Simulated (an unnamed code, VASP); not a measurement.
**InSb3: VASP beside the unnamed code**

```
CELL_PARAMETERS angstrom
4.80637 0.00000 0.00000
0.00000 4.80637 0.00000
0.00000 0.00000 4.80637
ATOMIC_POSITIONS crystal
Sb 0.50000 0.50000 0.00000
Sb 0.00000 0.50000 0.50000
Sb 0.50000 0.00000 0.50000
In 0.00000 0.00000 0.00000
```

Alike in both runs: task single point; functional PBEsol; k mesh 4 × 4 × 4; occupations fermi-dirac, width 0.03 eV; no spin polarisation.

|  | VASP | unnamed code |
| --- | --- | --- |
| version | VASP 6.6.1 | unnamed code |
| potentials or method | VASP PAW PBE potentials, release 64 (Sb, In_d), cutoff 520 eV | all-electron LAPW, scalar-relativistic |

```tsv
	VASP	unnamed code	unnamed code less VASP
gap on the k mesh at the Fermi level (eV)	none	none	-
pressure (GPa)	-2.4	-2.4	+0.02
```

VASP's potentials were made for PBE, not for PBEsol. A gap of «none» marks a metal or a gap that the smearing closes. The unnamed code ran all-electron here, and VASP with PAW potentials.

Spin-orbit coupling is off throughout. Noted on the unnamed code's run: the k mesh is thin for a metal, which can move the energy by tens of meV per atom.

Cost of the runs:

- unnamed code: 4.8 s of wall time on 2 threads of an Arm Neoverse V1, started by `dft run input.yaml --threads 2 --pin off --max-ram 8192MiB --backend cpu --events-out ev --progress --plain --runs-dir out`.

Each run was timed once on a shared host, so it is rough. A run may also have computed things that aren't shown. The unnamed code was a development build. These times show the scale of the cost.
